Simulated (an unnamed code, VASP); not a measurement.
## Two plane-wave programs on Sc2Al

```
CELL_PARAMETERS angstrom
4.89760 -0.03661 -0.05070
-2.48050 4.26137 0.01544
-0.06385 -0.01441 6.17475
ATOMIC_POSITIONS crystal
Sc 0.00114 0.97790 0.99941
Sc 0.02001 0.00552 0.49207
Sc 0.32847 0.67889 0.75677
Sc 0.66019 0.32984 0.26154
Al 0.32621 0.65744 0.24439
Al 0.66273 0.30650 0.73471
```

Change from the starting cell: kmesh displaced: [2, 2, 2] Gamma-centred.

Alike in both runs: task single point; functional r2SCAN; k mesh 2 × 2 × 2; occupations gaussian, width 0.1 eV; no spin polarisation.

|  | VASP | unnamed code |
| --- | --- | --- |
| version | VASP 6.6.1 | unnamed code |
| potentials or method | VASP PAW PBE potentials, release 64 (Sc_sv, Al), cutoff 550 eV | scalar-relativistic, plane waves, PAW |
| valence electrons in the cell | 50 | 50 |

```tsv
	VASP	unnamed code	unnamed code less VASP
gap on the k mesh at the Fermi level (eV)	none	none	-
pressure (GPa)	0.9	0.7	-0.20
traceless stress, the component that is largest in VASP (GPa)	-2.75	-2.72	+0.023
rms of the force components (eV/Å)	0.495	0.493	-0.0027
```

VASP's potentials were made for PBE, not for r2SCAN. Atom by atom the forces differ by 0.003 eV/Å (rms over components). A gap of «none» marks a metal or a gap that the smearing closes.

The k mesh is coarse, so the values compare programs but aren't converged.

Time and hardware:

|  | VASP | unnamed code |
| --- | --- | --- |
| wall time | not given | 21 s |
| run on | 1 core | 1 thread |
| processor | Intel Xeon 6975P-C (Granite Rapids) | Intel Xeon at 2.5 GHz (Skylake/Cascade Lake) |
| launch command | `mpirun -np 1 vasp_std > vasp.out` | `dft run input.yaml --threads 1 --pin off --max-ram 2560MiB --backend cpu --events-out ev --progress --plain --runs-dir out` |

Each run was timed once on a host shared with other jobs, which can slow it. A run may also have computed things that aren't shown. The unnamed code was a development build.
